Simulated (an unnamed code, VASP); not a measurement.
Two plane-wave programs on W2N

```
W N
1.0
     2.83274    0.00000    0.00000
    -1.41637    2.45323    0.00000
     0.00000    0.00000   17.58963
W N
6 3
Direct
  0.00000 0.00000 0.07587
  0.00000 0.00000 0.92413
  0.33333 0.66667 0.26229
  0.66667 0.33333 0.73771
  0.33333 0.66667 0.41742
  0.66667 0.33333 0.58258
  0.00000 0.00000 0.50000
  0.33333 0.66667 0.15039
  0.66667 0.33333 0.84961
```

Alike in both runs: functional PBE; k mesh 12 × 12 × 2; occupations gaussian, width 0.1 eV; no spin polarisation.

The unnamed code relaxed the structure, and its values are those at the end. VASP's run is a single point on that final structure, the one shown.

|  | VASP | unnamed code |
| --- | --- | --- |
| version | VASP 6.6.1 | unnamed code |
| potentials or method | VASP PAW PBE potentials, release 64 (W_sv, N) | scalar-relativistic, plane waves, PAW |
| plane-wave cutoff (eV) | 600 | 420 |
| valence electrons in the cell | 99 | 99 |

```csv
,VASP,unnamed code,unnamed code less VASP
gap on the k mesh at the Fermi level (eV),none,none,-
pressure (GPa),0.9,0.0,-0.89
rms of the force components (eV/Å),0.036,0.001,-0.0344
```

A gap of «none» marks a metal or a gap that the smearing closes.

Spin-orbit coupling is off throughout.

Run times:

- unnamed code: 43 s of wall time on 2 threads of a virtual AMD Turin (Zen 5), started by `dft run input.yaml --threads 2 --pin off --max-ram 5120MiB --backend cpu --events-out ev --progress --plain --runs-dir out`.

Each run was timed once on a host shared with other jobs, which can slow it. The unnamed code's time covers its whole relaxation, of 5 steps. The unnamed code was a development build.
